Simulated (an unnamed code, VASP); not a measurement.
**One calculation of MgSe, two programs**

POSCAR

```
MgSe
1.0
    0.0000000000      2.9442872025      2.9442872025
    2.9442872025      0.0000000000      2.9442872025
    2.9442872025      2.9442872025      0.0000000000
Mg Se
1 1
Direct
    0.0000000000      0.0000000000      0.0000000000
    0.2500000000      0.2500000000      0.2500000000
```

Contents of INCAR.step1:

```
ALGO = Normal ; EDIFF = 1E-5
ENCUT = 660 ; GGA = PE
GGA_COMPAT = False ; ISMEAR = 0
LASPH = True ; LCHARG = False
LREAL = False ; LWAVE = True
NBANDS = 11 ; NELM = 120
PREC = Accurate ; SIGMA = 0.01
```

The input INCAR.step2:

```
ALGO = Normal ; EDIFF = 1E-6
ENCUT = 660 ; GGA_COMPAT = False
ISIF = 2 ; ISMEAR = 0
ISTART = 1 ; LASPH = True
LCHARG = False ; LMIXTAU = True
LREAL = False ; LWAVE = False
METAGGA = R2SCAN ; NBANDS = 11
NELM = 120 ; PREC = Accurate
SIGMA = 0.01
```

The input KPOINTS:

```
k-points
0
Gamma
  6 6 6
```

Input for the unnamed code:

```yaml
crystal:
  lattice:
    - [0.0, 2.9442872025, 2.9442872025]
    - [2.9442872025, 0.0, 2.9442872025]
    - [2.9442872025, 2.9442872025, 0.0]
  atoms:
    - { symbol: Mg, position: [0.0, 0.0, 0.0] }
    - { symbol: Se, position: [0.25, 0.25, 0.25] }
basis:
  ecutwfc: 500
kpoints:
  mp_grid: { grid: [6, 6, 6] }
  band_path:
    path:
      - [0.0, 0.0, 0.0]
      - [0.0, 0.0, 0.0]
      - [0.5, 0.5, 0.0]
      - [0.5, 0.5, 0.5]
      - [0.0056231743, 0.0056231743, 0.0]
      - [-0.0056231743, -0.0056231743, 0.0]
      - [0.0056231743, 0.0056231743, 0.0]
      - [-0.0056231743, -0.0056231743, 0.0]
    npoints: 1
hamiltonian:
  xc: r2scan
  pseudopotentials: { kind: paw, paw: { folder: soft_1 } }
scf:
  occupations: { method: fixed }
  n_extra_bands: 5
output:
  forces: true
  stress: true
  eigenvalues: true
```

Alike in both runs: task single point; functional r2SCAN; k mesh 6 × 6 × 6; no spin polarisation.

|  | VASP | unnamed code |
| --- | --- | --- |
| version | VASP 6.6.1 | unnamed code |
| potentials or method | VASP PAW PBE potentials, release 64 (Mg, Se), cutoff 660 eV | scalar-relativistic, plane waves, PAW |
| occupations | gaussian, width 0.01 eV | fixed |
| valence electrons in the cell | 8 | 26 |

|  | VASP | unnamed code | unnamed code less VASP |
| --- | --- | --- | --- |
| gap on the k mesh at the Fermi level (eV) | 3.46 | 3.48 | +0.017 |
| least direct gap on the mesh (eV) | 3.46 | 3.48 | +0.017 |
| pressure (GPa) | 1.4 | 1.6 | +0.23 |

VASP's potentials were made for PBE, not for r2SCAN. VASP's potentials hold 8 valence electrons a cell and the unnamed code's 26, so a difference there can come from the potentials and not from the codes.

Cost of the runs:

- unnamed code: 1.5 s of wall time on 4 threads of an Intel Xeon Platinum 8488C (Sapphire Rapids), started by `dft run input.yaml --threads 4 --pin off --max-ram 10240MiB --backend cpu --events-out ev --progress --plain --runs-dir out`.

Each time is that of a single run on a shared host, so it is rough. A time includes anything else that the run computed. The unnamed code was a development build.
